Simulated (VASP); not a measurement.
# CoSn (P6/mmm) in VASP: notebook

Runs on CoSn. Level: PBE. Tasks: single point.

Everything below comes from runs of VASP 6.6.1. Logs are shortened: lines on timing, memory, paths and dates and some standing lists are left out, and cuts for length are marked.

## 1. The cell of the first run

The structure is hexagonal, space group P6/mmm (No. 191). The conventional cell has a = 5.349 Å, b = 5.349 Å, c = 4.272 Å, α = 90.00°, β = 90.00°, γ = 120.00°. Co (site symmetry mmm) has 6 Sn at 2.64 to 2.67 Å and 4 Co at 2.67 Å within 3.5 Å. Sn (site symmetry -6m2) has 6 Co at 2.64 Å and 3 Sn at 3.09 Å within 3.5 Å. Sn (site symmetry 6/mmm) has 6 Co at 2.67 Å within 3.5 Å.

## 2. Single point, PBE (17.64 Å³/atom)

INCAR

```
PREC = Accurate
ENCUT = 520
EDIFF = 1E-6
ISMEAR = 0
SIGMA = 0.1
LREAL = F
LASPH = T
NELM = 80
ALGO = Fast
ISIF = 2
LWAVE = F
LCHARG = F
GGA = PE
NBANDS = 44
```

KPOINTS

```
regular mesh
0
Gamma
  12 12 8
```

POSCAR

```
CoSn
1.0
    5.3490298473      0.0000000000      0.0000000000
   -2.6745149236      4.6323957333      0.0000000000
    0.0000000000      0.0000000000      4.2721744377
Co Sn
3 3
Direct
    0.0000000000      0.5000000000      0.0000000000
    0.5000000000      0.5000000000      0.0000000000
    0.5000000000      0.0000000000      0.0000000000
    0.6666666667      0.3333333333      0.5000000000
    0.3333333333      0.6666666667      0.5000000000
    0.0000000000      0.0000000000      0.0000000000
```

Potentials or basis: VASP PAW PBE potentials, release 64 (Co, Sn_d).

Launch:

```sh
$ cat potpaw_PBE.64/Co/POTCAR potpaw_PBE.64/Sn_d/POTCAR > POTCAR
$ mpirun -np 1 vasp_std > vasp.out
```

OUTCAR:

```text
PREC = Accurate
   ENCUT = 520
   EDIFF = 1E-6
   ISMEAR = 0
   LREAL = F
   LASPH = T
   NELM = 80
   ISIF = 2
   GGA = PE

 ion  position               nearest neighbor table
   1  0.000  0.500  0.000-   4 2.64   5 2.64   4 2.64   5 2.64   6 2.67   6 2.67   3 2.67   3 2.67
                             2 2.67   2 2.67
   2  0.500  0.500  0.000-   4 2.64   5 2.64   4 2.64   5 2.64   3 2.67   3 2.67   6 2.67   6 2.67
                             1 2.67   1 2.67
   3  0.500  0.000  0.000-   4 2.64   5 2.64   4 2.64   5 2.64   2 2.67   2 2.67   1 2.67   1 2.67
                             6 2.67   6 2.67
   4  0.667  0.333  0.500-   3 2.64   3 2.64   1 2.64   1 2.64   2 2.64   2 2.64   5 3.09   5 3.09
                             5 3.09   6 3.76   6 3.76   6 3.76   6 3.76   6 3.76   6 3.76
   5  0.333  0.667  0.500-   3 2.64   3 2.64   1 2.64   1 2.64   2 2.64   2 2.64   4 3.09   4 3.09
                             4 3.09   6 3.76   6 3.76   6 3.76   6 3.76   6 3.76   6 3.76
   6  0.000  0.000  0.000-   1 2.67   1 2.67   2 2.67   2 2.67   3 2.67   3 2.67   5 3.76   4 3.76
                             5 3.76   4 3.76   4 3.76   4 3.76   5 3.76   5 3.76   4 3.76   5 3.76

  LATTYP: Found a hexagonal cell.
 ALAT       =     5.3490298473
 C/A-ratio  =     0.7986821087

  Lattice vectors:

 A1 = (   5.3490298473,   0.0000000000,   0.0000000000)
 A2 = (  -2.6745149236,   4.6323957333,   0.0000000000)
 A3 = (   0.0000000000,   0.0000000000,   4.2721744377)

Analysis of symmetry for initial positions (statically):
=====================================================================
 Subroutine PRICEL returns:
 Original cell was already a primitive cell.

 Routine SETGRP: Setting up the symmetry group for a
 hexagonal supercell.

 Subroutine GETGRP returns: Found 24 space group operations
 (whereof 24 operations were pure point group operations)
 out of a pool of 24 trial point group operations.

The static configuration has the point symmetry D_6h.

Analysis of symmetry for dynamics (positions and initial velocities):
=====================================================================
 Subroutine PRICEL returns:
 Original cell was already a primitive cell.

 Routine SETGRP: Setting up the symmetry group for a
 hexagonal supercell.

 Subroutine GETGRP returns: Found 24 space group operations
 (whereof 24 operations were pure point group operations)
 out of a pool of 24 trial point group operations.

The dynamic configuration has the point symmetry D_6h.

 Subroutine INISYM returns: Found 24 space group operations
 (whereof 24 operations are pure point group operations),
 and found     1 'primitive' translations

----------------------------------------------------------------------------------------

                                     Primitive cell

  volume of cell :     105.8595

  direct lattice vectors                    reciprocal lattice vectors
     5.349029847  0.000000000  0.000000000     0.186949789  0.107935511  0.000000000
    -2.674514924  4.632395733  0.000000000     0.000000000  0.215871022  0.000000000
     0.000000000  0.000000000  4.272174438     0.000000000  0.000000000  0.234072839

  length of vectors
     5.349029847  5.349029847  4.272174438     0.215871022  0.215871022  0.234072839

  position of ions in fractional coordinates (direct lattice)
     1.000000000  0.500000000  0.000000000
     0.500000000  0.500000000  0.000000000
     0.500000000  0.000000000  0.000000000
     0.666666667  0.333333333  0.500000000
     0.333333333  0.666666667  0.500000000
     0.000000000  0.000000000  0.000000000

  ion indices of the primitive-cell ions
   primitive index   ion index
                 1           1
                 2           2
                 3           3
                 4           4
                 5           5
                 6           6

----------------------------------------------------------------------------------------

 KPOINTS: regular mesh

Automatic generation of k-mesh.
 Grid dimensions read from file:
 generate k-points for:   12   12    8

 Generating k-lattice:

  Cartesian coordinates                     Fractional coordinates (reciprocal lattice)
     0.015579149  0.008994626  0.000000000     0.083333333 -0.000000000  0.000000000
     0.000000000  0.017989252  0.000000000     0.000000000  0.083333333  0.000000000
     0.000000000  0.000000000  0.029259105     0.000000000  0.000000000  0.125000000

  Length of vectors
     0.017989252  0.017989252  0.029259105

  Shift w.r.t. Gamma in fractional coordinates (k-lattice)
     0.000000000  0.000000000  0.000000000

 Subroutine IBZKPT returns following result:
 ===========================================

 Found     95 irreducible k-points:

 Following reciprocal coordinates:
            Coordinates               Weight
  0.000000  0.000000  0.000000      1.000000
  0.083333 -0.000000  0.000000      6.000000
  0.166667 -0.000000  0.000000      6.000000
  0.250000 -0.000000  0.000000      6.000000
  0.333333  0.000000  0.000000      6.000000
  0.416667  0.000000  0.000000      6.000000
[... 16 lines left out ...]
  0.250000 -0.000000  0.125000     12.000000
  0.333333  0.000000  0.125000     12.000000
 [... further k-points ...]
   k-points           NKPTS =     95   k-points in BZ     NKDIM =     95   number of bands    NBANDS=     44
   number of dos      NEDOS =    301   number of ions     NIONS =      6
   total plane-waves  NPLWV =  51200
   dimension x,y,z NGX =    40 NGY =   40 NGZ =   32
   dimension x,y,z NGXF=    80 NGYF=   80 NGZF=   64
   ions per type =               3   3
   NGX,Y,Z   is equivalent  to a cutoff of  12.43, 12.43, 12.45 a.u.
   NGXF,Y,Z  is equivalent  to a cutoff of  24.86, 24.86, 24.90 a.u.
 SYSTEM =  unknown system
   PREC   = accura    normal or accurate (medium, high low for compatibility)
   ISTART =      0    job   : 0-new  1-cont  2-samecut
   ICHARG =      2    charge: 1-file 2-atom 10-const
   ISPIN  =      1    spin polarized calculation?
   LNONCOLLINEAR =      F non collinear calculations
   LSORBIT =      F    spin-orbit coupling
   LASPH  =      T    aspherical Exc in radial PAW
   ENCUT  =  520.0 eV  38.22 Ry    6.18 a.u.   9.95  9.95  7.94*2*pi/ulx,y,z
   NELM   =     80;   NELMIN=  2; NELMDL= -5     # of ELM steps
   EDIFF  = 0.1E-05   stopping-criterion for ELM
   LREAL  =      F    real-space projection
   EDIFFG = 0.1E-04   stopping-criterion for IOM
   NSW    =      0    number of steps for IOM
   IBRION =     -1    ionic relax: 0-MD 1-quasi-New 2-CG
   NFREE  =      0    steps in history (QN), initial steepest desc. (CG)
   ISIF   =      2    stress and relaxation
   ISYM   =      2    0-nonsym 1-usesym 2-fastsym
   POTIM  = 0.5000    time-step for ionic-motion
   TEBEG  =    0.0;   TEEND  =   0.0 temperature during run
   PSTRESS=    0.0 pullay stress
   NELECT =      69.0000    total number of electrons
   NUPDOWN=      -1.0000    fix difference up-down
   EMIN   =  10.00;   EMAX   =-10.00  energy-range for DOS
   EFERMI =   0.00;   METHOD = LEGACY
   ISMEAR =     0;   SIGMA  =   0.10  broadening in eV -4-tet -1-fermi 0-gaus
   EFERMI_NEDOS =   21; number of points for ismear=-14 and -15
   IALGO  =     68    algorithm
   IMIX   =      4    mixing-type and parameters
     AMIX     =   0.40;   BMIX     =  1.00
     AMIX_MAG =   1.60;   BMIX_MAG =  1.00
  volume/ion in A,a.u.               =      17.64       119.06
  Fermi-wavevector in a.u.,A,eV,Ry     =   1.419432  2.682338 27.412851  2.014788
  Thomas-Fermi vector in A             =   2.540453
   LORBIT       =      0    0 simple, 1 ext, 2 COOP (PROOUT), +10 PAW based schemes
   GGA     = PE    functional components
   LHFCALC =     F    Hartree Fock is set to
   AEXX    =    0.0000 exact exchange contribution
   IVDW    =     0    specifies the selected vdW correction
   LEPSILON=     F    determine dielectric tensor
   LRPA    =     F    only Hartree local field effects (RPA)
 non-spin polarized calculation
 RMM-DIIS sequential band-by-band and
 Gauss-broadening in eV      SIGMA  =   0.10
  energy-cutoff  :      520.00
  volume of cell :      105.86
 maximum number of plane-waves:      2876
 NGX is ok and might be reduce to    40
   NGX = 19   NGY = 19   NGZ = 15

 number of electron      69.0000010 magnetization

 Free energy of the ion-electron system (eV)
  ---------------------------------------------------
  ext. energy  EPLUGINS =         0.00000000
  ---------------------------------------------------
  free energy    TOTEN  =       -33.22416764 eV

  energy without entropy =      -33.21112603  energy(sigma->0) =      -33.21764684

 E-fermi :   9.3484     XC(G=0): -11.5500

 val. band max:        9.3290096041   @ k =   0.3333   0.0000   0.1250
 cond. band min:       9.3760242141   @ k =   0.2500  -0.0000   0.0000
 fundamental gap:      0.0470146100
 Fermi energy:         9.3484022078

 k-point     1 :       0.0000    0.0000    0.0000
  band No.  band energies     occupation
      1     -12.1540      2.00000
      2     -12.0443      2.00000
      3     -12.0443      2.00000
      4     -11.9963      2.00000
      5     -11.9963      2.00000
      6     -11.8938      2.00000
[... 36 lines left out ...]
     43      15.0206      0.00000
     44      15.8035      0.00000

 k-point     2 :       0.0833   -0.0000    0.0000
  band No.  band energies     occupation
      1     -12.1536      2.00000
      2     -12.0447      2.00000
      3     -12.0443      2.00000
      4     -12.0015      2.00000
      5     -11.9990      2.00000
      6     -11.9074      2.00000
[... 36 lines left out ...]
     43      14.8936      0.00000
     44      14.9858      0.00000

 k-point     3 :       0.1667   -0.0000    0.0000
  band No.  band energies     occupation
      1     -12.1525      2.00000
      2     -12.0456      2.00000
      3     -12.0440      2.00000
      4     -12.0139      2.00000
      5     -12.0066      2.00000
      6     -11.9179      2.00000
[... 976 lines left out ...]
     43      13.9417      0.00000
     44      15.7960      0.00000

 k-point    24 :       0.3333    0.0000    0.1250
  band No.  band energies     occupation
      1     -12.1477      2.00000
      2     -12.0539      2.00000
      3     -12.0447      2.00000
      4     -12.0328      2.00000
      5     -12.0238      2.00000
      6     -11.9241      2.00000
[... 36 lines left out ...]
     43      14.0678      0.00000
     44      15.5502      0.00000

 [... further k-points ...]
[... 5 lines left out ...]
  --------------------------------------------------------------------------------------
  -------------------------------------------------------------------------------------
  Total       -2.3596604     -2.3596604     -2.4076501     -0.0000000      0.0000000     -0.0000000
  in kB      -35.7133370    -35.7133370    -36.4396585     -0.0000000      0.0000000     -0.0000000
  external PRESSURE =     -35.9554441 kB  Pullay stress =       0.0000000 kB

 VOLUME and BASIS-vectors are now :
 -----------------------------------------------------------------------------
  energy-cutoff  :      520.00
  volume of cell :      105.86
      direct lattice vectors                 reciprocal lattice vectors
     5.349029847  0.000000000  0.000000000     0.186949789  0.107935511  0.000000000
    -2.674514924  4.632395733  0.000000000     0.000000000  0.215871022  0.000000000
     0.000000000  0.000000000  4.272174438     0.000000000  0.000000000  0.234072839

 POSITION                                       TOTAL-FORCE (eV/Angst)
 -----------------------------------------------------------------------------------
     -1.33726      2.31620      0.00000         0.000000      0.000000      0.000000
      1.33726      2.31620      0.00000         0.000000      0.000000      0.000000
      2.67451      0.00000      0.00000         0.000000      0.000000      0.000000
      2.67451      1.54413      2.13609        -0.000000     -0.000000      0.000000
     -0.00000      3.08826      2.13609         0.000000     -0.000000      0.000000
      0.00000      0.00000      0.00000         0.000000      0.000000      0.000000
 -----------------------------------------------------------------------------------
    total drift:                               -0.000000      0.000000     -0.000000

  FREE ENERGIE OF THE ION-ELECTRON SYSTEM (eV)
  ---------------------------------------------------
  free  energy   TOTEN  =       -33.2241676447 eV

  energy  without entropy=      -33.2111260257  energy(sigma->0) =      -33.21764684
```

Run time: 9.7 min. Hardware: 1 thread of Intel Xeon 8259CL, shared host; peak memory 0.47 GiB.

Results:

```
Free energy            : -33.2242 eV
Pressure               : -3.6 GPa
Band gap on the k mesh : zero (an odd number of electrons rules out a gap without spin polarisation)
```

Levels at points of the mesh, in eV from the Fermi level:
```csv
k point,band 30,band 31,band 32,band 33,band 34,band 35,band 36,band 37,band 38,band 39
"(0.00, 0.00, 0.00)",-0.41,-0.40,-0.40,-0.38,-0.38,0.49,0.53,1.30,1.30,2.85
"(0.50, 0.00, 0.00)",-0.87,-0.60,-0.38,-0.38,0.69,0.98,1.55,1.74,2.30,3.19
"(0.00, 0.00, 0.50)",-0.87,-0.87,-0.46,-0.45,-0.45,-0.37,-0.37,-0.09,0.49,1.07
"(0.50, 0.00, 0.50)",-1.12,-0.88,-0.65,-0.45,-0.39,-0.36,-0.14,0.44,1.19,3.76
```

Caveat: the cell stands under tension; spin-orbit coupling is left out, which moves the levels of the heavy elements; the run has no spin polarisation. Spin polarisation is off, so any magnetic state and its effect on volume and gap are missing.

## 3. Single point, PBE (18.16 Å³/atom)

This run uses another cell than the first one, of 18.16 Å³/atom.

INCAR

```
SYSTEM = CoSn
PREC = Accurate
ENCUT = 520
EDIFF = 1E-6
ISMEAR = 0
SIGMA = 0.1
LREAL = .FALSE.
LASPH = .TRUE.
NELM = 100
ALGO = Fast
ISIF = 2
LWAVE = .FALSE.
LCHARG = .FALSE.
GGA = PE
NBANDS = 44
```

KPOINTS

```
regular mesh
0
G
  12 12 8
  0 0 0
```

Changes to POSCAR since step 2:

```diff
@@ -2,5 +2,5 @@
 1.0
-    5.3490298473      0.0000000000      0.0000000000
-   -2.6745149236      4.6323957333      0.0000000000
-    0.0000000000      0.0000000000      4.2721744377
+    5.4004659819      0.0000000000      0.0000000000
+   -2.7002329909      4.6769407326      0.0000000000
+    0.0000000000      0.0000000000      4.3132555582
 Co Sn
```

Potentials or basis: VASP PAW PBE potentials, release 64 (Co, Sn_d).

Launch:

```sh
$ cat potpaw_PBE.64/Co/POTCAR potpaw_PBE.64/Sn_d/POTCAR > POTCAR
$ mpirun -np 1 vasp_std > vasp.out
```

It took 8.6 min on 1 thread of Intel Xeon 8259CL, shared host; peak memory 0.48 GiB.

The run converged. Its results:

```yaml
Free_energy: -33.1270 eV
Pressure: -6.5 GPa
Band_gap_on_the_k_mesh: zero (an odd number of electrons rules out a gap without spin polarisation)
```

Levels at points of the mesh, in eV from the Fermi level:
| k point | band 31 | band 32 | band 33 | band 34 | band 35 | band 36 | band 37 | band 38 |
| --- | --- | --- | --- | --- | --- | --- | --- | --- |
| (0.00, 0.00, 0.00) | -0.39 | -0.39 | -0.36 | -0.36 | 0.46 | 0.47 | 1.25 | 1.25 |
| (0.50, 0.00, 0.00) | -0.58 | -0.37 | -0.37 | 0.66 | 0.95 | 1.46 | 1.69 | 2.15 |
| (0.00, 0.00, 0.50) | -0.84 | -0.44 | -0.44 | -0.44 | -0.36 | -0.36 | -0.08 | 0.46 |
| (0.50, 0.00, 0.50) | -0.85 | -0.63 | -0.44 | -0.38 | -0.35 | -0.15 | 0.43 | 1.14 |

Caveat: the cell stands under tension; spin-orbit coupling is left out, which moves the levels of the heavy elements; the run has no spin polarisation. Spin polarisation is off, so any magnetic state and its effect on volume and gap are missing.
